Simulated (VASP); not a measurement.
Input of a VASP 6.6.1 run:

Contents of INCAR:

```
PREC = Accurate
ENCUT = 500
EDIFF = 1E-6
ISMEAR = 0
SIGMA = 0.02
LREAL = False
LASPH = True
NELM = 120
ALGO = Normal
ISIF = 2
LWAVE = False
LCHARG = False
GGA = PE
NBANDS = 16
GGA_COMPAT = False
```

KPOINTS

```
regular mesh
0
Gamma
  8 8 8
```

The input POSCAR:

```
CdSe
1.0
    0.0000000000      3.0674035192      3.0674035192
    3.0674035192      0.0000000000      3.0674035192
    3.0674035192      3.0674035192      0.0000000000
Cd Se
1 1
Direct
    0.0000000000      0.0000000000      0.0000000000
    0.2500000000      0.2500000000      0.2500000000
```

Potentials or basis: VASP PAW PBE potentials, release 64 (Cd, Se).

Launch:

```bash
$ cat potpaw_PBE.64/Cd/POTCAR potpaw_PBE.64/Se/POTCAR > POTCAR
$ mpirun -np 1 vasp_std > vasp.out
```

(1) What does it give for the band gap on the k mesh?

(2) Predict the pressure.

## Answers

(1) 0.56 eV.

(2) 1.7 GPa.

Caveat: the cell differs from its parent crystal (strained cell); semilocal functionals underestimate gaps, and a narrow one can read as zero.

Time and hardware: the PBE single point behind this (2 atoms in its input) needed 17 s of wall time on one MPI rank of Intel Xeon (Emerald Rapids). The host was shared, so the time is rough.
